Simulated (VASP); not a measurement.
# CdS: elastic constants with LDA

Crystal: CdS.

```
Cd S
1.0
     0.00000    2.66045    2.66045
     2.66045    0.00000    2.66045
     2.66045    2.66045    0.00000
Cd S
1 1
Direct
  0.00000 0.00000 0.00000
  0.50000 0.50000 0.50000
```

```
Program                   : VASP 6.6.1
Task                      : elastic constants
Functional                : LDA
Potentials or basis       : VASP PAW LDA potentials, release 64 (Cd, S)
Cutoff                    : 600 eV
k mesh                    : 16 × 16 × 16
Occupations               : fermi-dirac, width 0.08 eV
Spin                      : no spin polarisation
Dipole correction         : no
Ions in elastic constants : relaxed
Further INCAR settings    : ALGO = Normal; EDIFF = 1e-08; NBANDS = 16; IBRION = 6; POTIM = 0.015; NSW = 1; ISIF = 3
```

The elastic constants C11, C12, C44 are 175, 64, 36 GPa. The voigt bulk modulus is 101 GPa and the highest phonon frequency at Γ, LO-TO splitting left out is 165 cm⁻¹.

Phonon frequencies in cm⁻¹ (negative: imaginary):
| q point | frequencies |
| --- | --- |
| (0.000, 0.000, 0.000) | 0 0 0 165 165 165 |

Elastic tensor in Voigt notation (GPa, in the Cartesian axes of the cell as first typed):
```
175  64  64   0   0   0
 64 175  64   0   0   0
 64  64 175   0   0   0
  0   0   0  36   0   0
  0   0   0   0  36   0
  0   0   0   0   0  36
```

Clamped-ion elastic tensor (GPa):
```
175  64  64   0   0   0
 64 175  64   0   0   0
 64  64 175   0   0   0
  0   0   0  36   0   0
  0   0   0   0  36   0
  0   0   0   0   0  36
```

It took 86 min on 1 thread of Oxide Virtual Turin-like Processor, on a shared host, peak memory 1.2 GiB.

On the elastic constants: the cell is under a pressure of 1.7 GPa, the mean of the first three numbers on the first "in kB" line of OUTCAR. By the convention of its IBRION = 6 tables, VASP leaves the pressure out of the nine constants of the upper-left block (C11, C12, …, C33). The slopes of stress against strain, which give the moduli and decide stability, include it. So 1.7 GPa was added to those nine, and the others, such as C44, are unchanged. That makes C11 175 GPa in place of 173, and the Voigt bulk modulus 101 GPa in place of 99.

Caveat: the cell is under stress, which shifts elastic constants.
